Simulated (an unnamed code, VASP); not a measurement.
# One calculation of Ta4Br, two programs

```xyz
5
Lattice="-2.9627 2.9627 2.9627 2.9627 -2.9627 2.9627 2.9627 2.9627 -2.9627" Properties=species:S:1:pos:R:3 pbc="T T T"
Ta    1.4814    1.4814   -1.4814
Ta   -1.4814    1.4814    1.4814
Ta    1.4814    1.4814    1.4814
Ta    1.4814   -1.4814    1.4814
Br    0.0000    0.0000    0.0000
```

Change from the starting cell: species swapped into the NiHg4 type (Im-3m, No. 229).

Alike in both runs: task relaxation of cell and atoms; functional PBE; k mesh 10 × 10 × 10; occupations gaussian, width 0.1 eV; no spin polarisation.

```csv
,VASP,unnamed code
version,VASP 6.6.1,unnamed code
potentials or method,"VASP PAW PBE potentials, release 64 (Ta_pv, Br)","scalar-relativistic, plane waves, PAW"
plane-wave cutoff (eV),600,420
valence electrons in the cell,51,59
```

|  | VASP | unnamed code | unnamed code less VASP |
| --- | --- | --- | --- |
| gap on the k mesh at the Fermi level, each at its own relaxed structure (eV) | none | none | - |
| relaxed volume (Å³/atom) | 20.79 | 20.77 | -0.019 |
| relaxed length of the cell vector where the two differ most in proportion (Å) | 5.130 | 5.129 | -0.0016 |

A gap of «none» marks a metal or a gap that the smearing closes. VASP's potentials hold 51 valence electrons a cell and the unnamed code's 59, so a difference there can come from the potentials and not from the codes.

Neither program's run includes spin-orbit coupling.

Time and hardware:

- unnamed code: 34 s of wall time on 1 thread of an Arm Neoverse V2, started by `dft run input.yaml --threads 1 --pin off --max-ram 2560MiB --backend cpu --events-out ev --progress --plain --runs-dir out`.

Each time is that of a single run on a host shared with other jobs, which can slow it. The unnamed code's time covers its whole relaxation, of 4 steps. The unnamed code was a development build.
